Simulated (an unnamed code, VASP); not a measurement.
**Si4O: VASP beside the unnamed code**

The input INCAR:

```
SYSTEM = Si4O
ALGO     = Normal         ! electronic algorithm
DIPOL    = 0.5 0.5 0.327
EDIFF    = 1E-6           ! SCF threshold, eV
ENCUT    = 520            ! plane-wave cutoff, eV
GGA      = PE             ! functional
IDIPOL   = 3            
ISIF     = 2              ! what is computed and relaxed
ISMEAR   = 0              ! smearing method
ISPIN    = 2              ! spin polarisation
IVDW     = 12             ! dispersion correction
LASPH    = .True.         ! aspherical terms in the spheres
LCHARG   = .False.        ! write CHGCAR
LDIPOL   = .True.       
LORBIT   = 11             ! projections on sites
LREAL    = .False.        ! projectors in reciprocal space
LWAVE    = .False.        ! write WAVECAR
MAGMOM   = 0 0 0 0 2      ! initial moments
NBANDS   = 23             ! bands
NELM     = 150            ! most SCF steps
PREC     = Accurate       ! precision mode
SIGMA    = 0.05           ! smearing width, eV
```

Contents of KPOINTS:

```
k-points
0
Gamma
  7 7 1
  0 0 0
```

File POSCAR:

```
Si4O
1.0
    3.8333442603      0.0000000000      0.0000000000
    0.0000000000      3.8333442603      0.0000000000
    0.0000000000      0.0000000000     21.1034818054
Si O
4 1
Direct
    0.0000000000      0.5000000000      0.1895421825
    0.0000000000      0.0000000000      0.2537634268
    0.5000000000      0.0000000000      0.3207061911
    0.5000000000      0.5000000000      0.3839879068
    1.0000000000      0.5000000000      0.4882361072
```

Input for the unnamed code:

```yaml
crystal:
  lattice:
    - [3.8333442603, 0.0, 0.0]
    - [0.0, 3.8333442603, 0.0]
    - [0.0, 0.0, 21.1034818054]
  atoms:
    - { symbol: Si, position: [0.0, 0.5, 0.1895421825] }
    - { symbol: Si, position: [0.0, 0.0, 0.2537634268] }
    - { symbol: Si, position: [0.5, 0.0, 0.3207061911] }
    - { symbol: Si, position: [0.5, 0.5, 0.3839879068] }
    - { symbol: O, position: [1.0, 0.5, 0.4882361072], spin: 2.0 }
basis:
  ecutwfc: 420
kpoints:
  mp_grid: { grid: [7, 7, 1] }
hamiltonian:
  xc: pbe
  pseudopotentials: { kind: paw, paw: { folder: soft_1 } }
  dispersion: d3bj
scf:
  occupations: { method: gaussian, width: 0.05 }
output:
  forces: true
  eigenvalues: true
  populations: true
magnetization:
  spin_polarized: true
efield:
  axis: 3
  dipole_correction: true
  ramp_width: 0.04
```

Alike in both runs: task single point; functional PBE; dispersion D3(BJ); k mesh 7 × 7 × 1; occupations gaussian, width 0.05 eV; collinear spin.

|  | VASP | unnamed code |
| --- | --- | --- |
| version | VASP 6.6.1 | unnamed code |
| potentials or method | VASP PAW PBE potentials, release 64 (Si, O) | scalar-relativistic, plane waves, PAW |
| plane-wave cutoff (eV) | 520 | 420 |
| valence electrons in the cell | 22 | 22 |

```tsv
	VASP	unnamed code	unnamed code less VASP
gap on the k mesh at the Fermi level (eV)	none	none	-
rms of the force components (eV/Å)	0.641	0.646	+0.0048
net moment per atom (μB)	0.24	0.24	-0.001
size of the moment on the site where the two differ most (μB)	1.12	1.38	+0.254
```

Site moments also hang on the region over which each program counts them. Atom by atom the forces differ by 0.005 eV/Å (rms over components). A gap of «none» marks a metal or a gap that the smearing closes.

How long it took:

- unnamed code: 56 s of wall time on 1 thread of an Arm Neoverse N1, started by `dft run input.yaml --threads 1 --pin off --max-ram 3072MiB --backend cpu --events-out ev --progress --plain --runs-dir out`.

Each time is that of a single run on a shared host, so it is rough. A time includes anything else that the run computed. The unnamed code was a development build.
